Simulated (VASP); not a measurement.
Wanted: the native input for a VASP 6.6.1 run.

| Property | Result |
| --- | --- |
| Task | single point |
| Functional | PBE |
| Potentials or basis | VASP PAW PBE potentials, release 64 (Zr_sv, Ge_d, Ru_pv) |
| Cutoff | 620 eV |
| k mesh | 4 × 4 × 2 |
| Occupations | gaussian, width 0.2 eV |
| Spin | no spin polarisation |
| Dipole correction | no |
| Second try | not_converged |
| Further INCAR settings | ALGO = All; EDIFF = 1e-06; NBANDS = 60 |

The structure of Zr6GeRu lies in POSCAR:

```
Zr6GeRu
1.0
    4.1858325267      0.0000000000      0.0000000000
    0.0000000000      4.1858325267      0.0000000000
    0.0000000000      0.0000000000      9.2615899554
Zr Ge Ru
6 1 1
Direct
    0.5000000000      0.5000000000      0.0000000000
    0.5000000000      0.5000000000      0.5000000000
    0.5000000000      0.0000000000      0.2510929578
    0.5000000000      0.0000000000      0.7489070422
    0.0000000000      0.5000000000      0.2510929578
    0.0000000000      0.5000000000      0.7489070422
    0.0000000000      0.0000000000      0.5000000000
    0.0000000000      0.0000000000      0.0000000000
```

The cell was generated, and may not be a known phase.

The input as run:

INCAR

```
PREC     = Accurate       # precision mode
ENCUT    = 620            # plane-wave cutoff, eV
EDIFF    = 1E-6           # SCF threshold, eV
ISMEAR   = 0              # smearing method
SIGMA    = 0.2            # smearing width, eV
LREAL    = F              # projectors in reciprocal space
LASPH    = T              # aspherical terms in the spheres
NELM     = 300            # most SCF steps
ALGO     = All            # electronic algorithm
ISIF     = 2              # what is computed and relaxed
LWAVE    = F              # write WAVECAR
LCHARG   = T              # write CHGCAR
GGA      = PE             # functional
LVHAR    = T            
NBANDS   = 60             # bands
GGA_COMPAT= F            
ISEARCH  = 1            
KPAR     = 4
```

KPOINTS

```
Automatic mesh
0
Gamma
  4 4 2
```

Potentials or basis: VASP PAW PBE potentials, release 64 (Zr_sv, Ge_d, Ru_pv).

The run is started by

```sh
$ cat potpaw_PBE.64/Zr_sv/POTCAR potpaw_PBE.64/Ge_d/POTCAR potpaw_PBE.64/Ru_pv/POTCAR > POTCAR
$ mpirun -np 4 vasp_std > vasp.out
```

Results of the run:

* Pressure: -0.3 GPa
* Largest force: 0.062 eV/Å
* Band gap on the k mesh: zero (bands 50 and 51 overlap by 0.49 eV)

Caveat: the k points lie up to 0.38 Å⁻¹ apart.

Run time: 67 s on 4 MPI ranks on Intel(R) Xeon(R) 6975P-C (Granite Rapids) (shared host), peak memory 0.5 GiB a rank.
